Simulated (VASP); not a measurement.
# Ga (Cmcm) in VASP: further runs, part 2 of 2

VASP 6.6.1.

## Step 3: Electric field gradients, PBE (19.81 Å³/atom)

This run uses another cell than the first one, of 19.81 Å³/atom.

Input file INCAR:

```
SYSTEM = Ga
ALGO     = Normal         ! electronic algorithm
EDIFF    = 1E-8           ! SCF threshold, eV
ENCUT    = 520            ! plane-wave cutoff, eV
GGA      = PE             ! functional
ISIF     = 2              ! what is computed and relaxed
ISMEAR   = -1             ! smearing method
LASPH    = .TRUE.         ! aspherical terms in the spheres
LCHARG   = .FALSE.        ! write CHGCAR
LEFG     = .TRUE.       
LREAL    = .FALSE.        ! projectors in reciprocal space
LWAVE    = .FALSE.        ! write WAVECAR
NBANDS   = 20             ! bands
NELM     = 60             ! most SCF steps
PREC     = Accurate       ! precision mode
SIGMA    = 0.05           ! smearing width, eV
```

Input file KPOINTS:

```
k-points
0
G
  15 15 13
  0 0 0
```

Input file POSCAR:

```
Ga
1.0
    1.4784385925     -4.1447261232      0.0000000000
    1.4784385925      4.1447261232      0.0000000000
    0.0000000000      0.0000000000      3.2321726471
Ga
2
Direct
    0.8670000000      0.1330000000      0.2500000000
    0.1330000000      0.8670000000      0.7500000000
```

Potentials or basis: VASP PAW PBE potentials, release 64 (Ga_d).

Command:

```
$ cat potpaw_PBE.64/Ga_d/POTCAR > POTCAR
$ mpirun -np 1 vasp_std > vasp.out
```

OUTCAR:

```text
SYSTEM = Ga
   EDIFF = 1E-8
   ENCUT = 520
   GGA = PE
   ISIF = 2
   ISMEAR = -1
   LASPH = .TRUE.
   LREAL = .FALSE.
   NELM = 60
   PREC = Accurate

 ion  position               nearest neighbor table
   1  0.867  0.133  0.250-   2 2.73   2 2.73
   2  0.133  0.867  0.750-   1 2.73   1 2.73

  LATTYP: Found a base centered orthorhombic cell.
 ALAT       =     2.9568771850
 B/A-ratio  =     2.8034482759
 C/A-ratio  =     1.0931034483

  Lattice vectors:

 A1 = (   1.4784385925,  -4.1447261232,   0.0000000000)
 A2 = (   1.4784385925,   4.1447261232,   0.0000000000)
 A3 = (   0.0000000000,   0.0000000000,   3.2321726471)

Analysis of symmetry for initial positions (statically):
=====================================================================
 Subroutine PRICEL returns:
 Original cell was already a primitive cell.

 Routine SETGRP: Setting up the symmetry group for a
 base centered orthorhombic supercell.
[... 742 lines left out ...]
  energy-cutoff  :      520.00
  volume of cell :       39.61
      direct lattice vectors                 reciprocal lattice vectors
     1.478438593 -4.144726123  0.000000000     0.338194635 -0.120635233  0.000000000
     1.478438593  4.144726123  0.000000000     0.338194635  0.120635233  0.000000000
     0.000000000  0.000000000  3.232172647     0.000000000  0.000000000  0.309389414

 POSITION                                       TOTAL-FORCE (eV/Angst)
 -----------------------------------------------------------------------------------
      1.47844     -3.04223      0.80804         0.000000      0.165433      0.000000
      1.47844      3.04223      2.42413         0.000000     -0.165433     -0.000000
 -----------------------------------------------------------------------------------
    total drift:                                0.000000     -0.000000     -0.000000

  FREE ENERGIE OF THE ION-ELECTRON SYSTEM (eV)
  ---------------------------------------------------
  free  energy   TOTEN  =        -5.7645789424 eV

  energy  without entropy=       -5.7568713822  energy(sigma->0) =       -5.76072516

 Electric field gradients (V/A^2)
---------------------------------------------------------------------
 ion       V_xx      V_yy      V_zz      V_xy      V_xz      V_yz
---------------------------------------------------------------------
   1       7.863   -23.023    15.159    -0.000     0.000    -0.000
   2       7.863   -23.023    15.159    -0.000    -0.000    -0.000
---------------------------------------------------------------------

 Electric field gradients after diagonalization (V/A^2)
 (convention: |V_zz| > |V_xx| > |V_yy|)
----------------------------------------------------------------------
 ion       V_xx      V_yy      V_zz     asymmetry (V_yy - V_xx)/ V_zz
----------------------------------------------------------------------
   1      15.159     7.863   -23.023       0.317
   2      15.159     7.863   -23.023       0.317
----------------------------------------------------------------------

           NMR quadrupolar parameters

 Cq : quadrupolar parameter    Cq=e*Q*V_zz/h
 eta: asymmetry parameters     (V_yy - V_xx)/ V_zz
 Q  : nuclear electric quadrupole moment in mb (millibarn)
----------------------------------------------------------------------
 ion       Cq(MHz)       eta       Q (mb)
----------------------------------------------------------------------
   1      -0.056       0.317       1.000
   2      -0.056       0.317       1.000
----------------------------------------------------------------------
```

It took 9.7 min on 1 thread of Oxide Virtual Turin-like, shared host; peak memory 0.37 GiB.

Results:

```
Free energy                             : -5.7646 eV
Pressure                                : -1.1 GPa
Largest force                           : 0.165 eV/Å
Band gap on the k mesh                  : zero (bands 13 and 14 overlap by 8.33 eV)
Largest electric field gradient by atom : Ga -23.0 V/Å²
```

Forces on the atoms (eV/Å):
```
Ga   0.000  0.165  0.000
Ga   0.000 -0.165  0.000
```

Levels at points of the mesh, in eV from the Fermi level:
| k point | band 9 | band 10 | band 11 | band 12 | band 13 | band 14 | band 15 | band 16 | band 17 | band 18 |
| --- | --- | --- | --- | --- | --- | --- | --- | --- | --- | --- |
| (0.00, 0.00, 0.00) | -14.78 | -14.64 | -10.78 | -2.08 | -1.71 | 2.83 | 6.43 | 7.52 | 8.42 | 10.05 |

Electric field gradients, principal values (V/Å²):
| atom | least | middle | greatest (by size) |
| --- | --- | --- | --- |
| 1 Ga | 7.863 | 15.159 | -23.023 |
| 2 Ga | 7.863 | 15.159 | -23.023 |

Caveat: without QUAD_EFG the Cq values of the log hold for a quadrupole moment of 1 mb, not for the nuclei.

## Step 4: Electric field gradients, PBE (19.81 Å³/atom)

This run uses another cell than the first one, of 19.81 Å³/atom.

Input file INCAR:

```
ALGO = Normal ; EDIFF = 1E-8
ENCUT = 520 ; GGA = PE
ISIF = 2 ; ISMEAR = -1
LASPH = True ; LCHARG = False
LEFG = True ; LREAL = False
LWAVE = False ; NBANDS = 20
NELM = 60 ; PREC = Accurate
SIGMA = 0.05
```

Input file KPOINTS:

```
k-points
0
Gamma
  15 15 13
```

POSCAR is that of step 3.

Potentials or basis: VASP PAW PBE potentials, release 64 (Ga_d).

Command:

```
$ cat potpaw_PBE.64/Ga_d/POTCAR > POTCAR
$ mpirun -np 1 vasp_std > vasp.out
```

OUTCAR:

```text
EDIFF = 1E-8
   ENCUT = 520
   GGA = PE
   ISIF = 2
   ISMEAR = -1
   LASPH = True
   LREAL = False
   NELM = 60
   PREC = Accurate

 ion  position               nearest neighbor table
   1  0.867  0.133  0.250-   2 2.73   2 2.73
   2  0.133  0.867  0.750-   1 2.73   1 2.73

  LATTYP: Found a base centered orthorhombic cell.
 ALAT       =     2.9568771850
 B/A-ratio  =     2.8034482759
 C/A-ratio  =     1.0931034483

  Lattice vectors:

 A1 = (   1.4784385925,  -4.1447261232,   0.0000000000)
 A2 = (   1.4784385925,   4.1447261232,   0.0000000000)
 A3 = (   0.0000000000,   0.0000000000,   3.2321726471)

Analysis of symmetry for initial positions (statically):
=====================================================================
 Subroutine PRICEL returns:
 Original cell was already a primitive cell.

 Routine SETGRP: Setting up the symmetry group for a
 base centered orthorhombic supercell.

 Subroutine GETGRP returns: Found  8 space group operations
[... 743 lines left out ...]
     1.478438593 -4.144726123  0.000000000     0.338194635 -0.120635233  0.000000000
     1.478438593  4.144726123  0.000000000     0.338194635  0.120635233  0.000000000
     0.000000000  0.000000000  3.232172647     0.000000000  0.000000000  0.309389414

 POSITION                                       TOTAL-FORCE (eV/Angst)
 -----------------------------------------------------------------------------------
      1.47844     -3.04223      0.80804         0.000000      0.165433      0.000000
      1.47844      3.04223      2.42413         0.000000     -0.165433     -0.000000
 -----------------------------------------------------------------------------------
    total drift:                                0.000000     -0.000000     -0.000000

  FREE ENERGIE OF THE ION-ELECTRON SYSTEM (eV)
  ---------------------------------------------------
  free  energy   TOTEN  =        -5.7645789424 eV

  energy  without entropy=       -5.7568713822  energy(sigma->0) =       -5.76072516

 Electric field gradients (V/A^2)
---------------------------------------------------------------------
 ion       V_xx      V_yy      V_zz      V_xy      V_xz      V_yz
---------------------------------------------------------------------
   1       7.863   -23.023    15.159    -0.000     0.000    -0.000
   2       7.863   -23.023    15.159    -0.000    -0.000    -0.000
---------------------------------------------------------------------

 Electric field gradients after diagonalization (V/A^2)
 (convention: |V_zz| > |V_xx| > |V_yy|)
----------------------------------------------------------------------
 ion       V_xx      V_yy      V_zz     asymmetry (V_yy - V_xx)/ V_zz
----------------------------------------------------------------------
   1      15.159     7.863   -23.023       0.317
   2      15.159     7.863   -23.023       0.317
----------------------------------------------------------------------

           NMR quadrupolar parameters

 Cq : quadrupolar parameter    Cq=e*Q*V_zz/h
 eta: asymmetry parameters     (V_yy - V_xx)/ V_zz
 Q  : nuclear electric quadrupole moment in mb (millibarn)
----------------------------------------------------------------------
 ion       Cq(MHz)       eta       Q (mb)
----------------------------------------------------------------------
   1      -0.056       0.317       1.000
   2      -0.056       0.317       1.000
----------------------------------------------------------------------
```

OSZICAR:

```text
N       E                     dE             d eps       ncg     rms          rms(c)
DAV:   1     0.132346685577E+03    0.13235E+03   -0.13215E+04 18692   0.241E+03
DAV:   2     0.580012343970E+01   -0.12655E+03   -0.12355E+03 18456   0.385E+02
DAV:   3    -0.563295013715E+01   -0.11433E+02   -0.11374E+02 20276   0.947E+01
DAV:   4    -0.580851205706E+01   -0.17556E+00   -0.17545E+00 20588   0.129E+01
DAV:   5    -0.581145949109E+01   -0.29474E-02   -0.29473E-02 20224   0.166E+00    0.128E+00
DAV:   6    -0.577302373131E+01    0.38436E-01   -0.77172E-02 24420   0.442E+00    0.672E-01
DAV:   7    -0.576534289664E+01    0.76808E-02   -0.15925E-02 25548   0.170E+00    0.186E-01
DAV:   8    -0.576455937121E+01    0.78353E-03   -0.20930E-03 19320   0.626E-01    0.188E-02
DAV:   9    -0.576457881040E+01   -0.19439E-04   -0.99442E-05 21468   0.105E-01    0.656E-03
DAV:  10    -0.576457926059E+01   -0.45019E-06   -0.60044E-06 20832   0.290E-02    0.119E-03
DAV:  11    -0.576457902545E+01    0.23514E-06   -0.49081E-07 21248   0.899E-03    0.520E-04
DAV:  12    -0.576457899488E+01    0.30564E-07   -0.57029E-08 21188   0.284E-03    0.166E-04
DAV:  13    -0.576457894531E+01    0.49571E-07   -0.59950E-09 11700   0.932E-04    0.400E-05
DAV:  14    -0.576457894244E+01    0.28740E-08   -0.14169E-09 10012   0.459E-04
   1 F= -.57645789E+01 E0= -.57607252E+01  d E =-.770756E-02
```

It took 9.8 min on 1 thread of Oxide Virtual Turin-like, shared host; peak memory 0.36 GiB.

What came out:

```
Free energy                             : -5.7646 eV
Pressure                                : -1.1 GPa
Largest force                           : 0.165 eV/Å
Band gap on the k mesh                  : zero (bands 13 and 14 overlap by 8.33 eV)
Largest electric field gradient by atom : Ga -23.0 V/Å²
```

Forces in eV/Å, atoms in the order of the input:
```
Ga   0.000  0.165  0.000
Ga   0.000 -0.165  0.000
```

Stress tensor (GPa, compression positive):
```
-2.52  0.00  0.00
 0.00 -0.50  0.00
 0.00  0.00 -0.29
```

Levels at points of the mesh, in eV from the Fermi level:
| k point | band 9 | band 10 | band 11 | band 12 | band 13 | band 14 | band 15 | band 16 | band 17 | band 18 |
| --- | --- | --- | --- | --- | --- | --- | --- | --- | --- | --- |
| (0.00, 0.00, 0.00) | -14.78 | -14.64 | -10.78 | -2.08 | -1.71 | 2.83 | 6.43 | 7.52 | 8.42 | 10.05 |

Electric field gradients, principal values (V/Å²):
```
atom  least  middle  greatest (by size)
1 Ga  7.863  15.159             -23.023
2 Ga  7.863  15.159             -23.023
```

Caveat: without QUAD_EFG the Cq values of the log hold for a quadrupole moment of 1 mb, not for the nuclei.
